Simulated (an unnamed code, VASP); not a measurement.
## InSb in VASP and in the unnamed code

```xyz
2
Lattice="0.0000 3.2057 3.2057 3.2057 0.0000 3.2057 3.2057 3.2057 0.0000" Properties=species:S:1:pos:R:3 pbc="T T T"
In    0.0000   -0.1023    0.0000
Sb    4.8085    4.9050    4.8085
```

Change from the starting cell: mode 6 frozen in at -0.104 Å, equal normal strain along x, y and z -0.0167.

Alike in both runs: task single point; functional PBEsol; k mesh 12 × 12 × 12; occupations gaussian, width 0.15 eV; no spin polarisation.

```csv
,VASP,unnamed code
version,VASP 6.6.1,unnamed code
potentials or method,"VASP PAW PBE potentials, release 64 (In_d, Sb), cutoff 500 eV","scalar-relativistic, plane waves, PAW"
valence electrons in the cell,18,28
```

```tsv
	VASP	unnamed code	unnamed code less VASP
gap on the k mesh at the Fermi level (eV)	0.06	0.07	+0.012
least direct gap on the mesh (eV)	0.27	0.26	-0.007
pressure (GPa)	3.1	3.1	-0.01
traceless stress, the component that is largest in VASP (GPa)	4.43	4.42	-0.015
rms of the force components (eV/Å)	0.840	0.836	-0.0040
```

VASP's potentials were made for PBE, not for PBEsol, and the unnamed code warns of the same on its side. Atom by atom the forces differ by 0.004 eV/Å (rms over components). With one functional, cell and mesh, what is left measures potentials, basis and numerics. VASP's potentials hold 18 valence electrons a cell and the unnamed code's 28, so a difference there can come from the potentials and not from the codes.

Neither program's run includes spin-orbit coupling.

Time and hardware:

- unnamed code: 15 s of wall time on 1 thread of an Intel Xeon 6975P-C (Granite Rapids), started by `dft run input.yaml --threads 1 --pin off --max-ram 2048MiB --backend cpu --events-out ev --progress --plain --runs-dir out`.

Each time is that of a single run on a shared host, so it is rough. A run may also have computed things that aren't shown. The unnamed code was a development build. These times show the scale of the cost.
